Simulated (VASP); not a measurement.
Set up this calculation in VASP 6.6.1, as the native input.

```yaml
Task: single point
Functional: r2SCAN
Potentials_or_basis: VASP PAW PBE potentials, release 64 (Si, O)
Cutoff: 660 eV
k_mesh: 6 × 6 × 6
Occupations: gaussian, width 0.01 eV
Spin: no spin polarisation
Dipole_correction: no
Further_INCAR_settings: ALGO = Normal; EDIFF = 1e-06; NBANDS = 34
```

Crystal: SiO2.

```
Si O
1.0
     4.96874    0.00000    0.00000
    -2.48437    4.30306    0.00000
     0.00000    0.00000    5.46910
Si O
3 6
Cartesian
  1.3062 2.2624 0.0000
  -1.1782 2.0407 3.6461
  2.3564 0.0000 1.8230
  0.2599 1.7870 4.3321
  0.8068 3.6346 0.6861
  -1.0667 3.1845 2.5091
  1.4176 1.1186 1.1370
  3.2912 0.6684 2.9600
  2.7443 2.5161 4.7830
```

This cell differs from its parent crystal: strain +1.0%.

One way to write it, as run:

POSCAR

```
SiO2
1.0
    4.9687404583      0.0000000000      0.0000000000
   -2.4843702291      4.3030554617      0.0000000000
    0.0000000000      0.0000000000      5.4691039763
Si O
3 6
Direct
    0.5257591696      0.5257591696      0.0000000000
    0.0000000000      0.4742408304      0.6666666667
    0.4742408304      0.0000000000      0.3333333333
    0.2599466481      0.4152859890      0.7921116989
    0.5847140110      0.8446606592      0.1254450322
    0.1553393408      0.7400533519      0.4587783655
    0.4152859890      0.2599466481      0.2078883011
    0.7400533519      0.1553393408      0.5412216345
    0.8446606592      0.5847140110      0.8745549678
```

INCAR.step1

```
SYSTEM = SiO2
  PREC = Accurate
  ENCUT = 660
  ISMEAR = 0
  SIGMA = 0.01
  LREAL = .False.
  LASPH = .True.
  NELM = 120
  NBANDS = 34
  GGA = PE
  ALGO = Normal
  EDIFF = 1E-5
  LWAVE = .True.
  LCHARG = .False.
  GGA_COMPAT = .False.
```

INCAR.step2

```
SYSTEM = SiO2
  PREC = Accurate
  ENCUT = 660
  EDIFF = 1E-6
  ISMEAR = 0
  SIGMA = 0.01
  LREAL = .False.
  LASPH = .True.
  NELM = 120
  ALGO = Normal
  ISIF = 2
  LWAVE = .False.
  LCHARG = .False.
  METAGGA = R2SCAN
  LMIXTAU = .True.
  NBANDS = 34
  ISTART = 1
  GGA_COMPAT = .False.
```

KPOINTS

```
Automatic mesh
0
Gamma
  6 6 6
  0 0 0
```

Potentials or basis: VASP PAW PBE potentials, release 64 (Si, O).

Command:

```console
$ cat potpaw_PBE.64/Si/POTCAR potpaw_PBE.64/O/POTCAR > POTCAR
$ cp INCAR.step1 INCAR
$ mpirun -np 1 vasp_std > vasp.out
$ cp INCAR.step2 INCAR
$ mpirun -np 1 vasp_std > vasp.out
```

It gave:

```json
{"Pressure": "-1.1 GPa", "Largest force": "0.015 eV/Å", "Band gap on the k mesh": "6.50 eV (least direct gap 6.83 eV)"}
```

Caveat: the cell differs from its parent crystal (strain +1.0%); the PAW data sets were made with another functional, which shifts forces and pressure a little.

Run time: 11 min on 1 thread of Oxide Virtual Turin-like Processor, with other jobs on the host, peak memory 0.35 GiB.
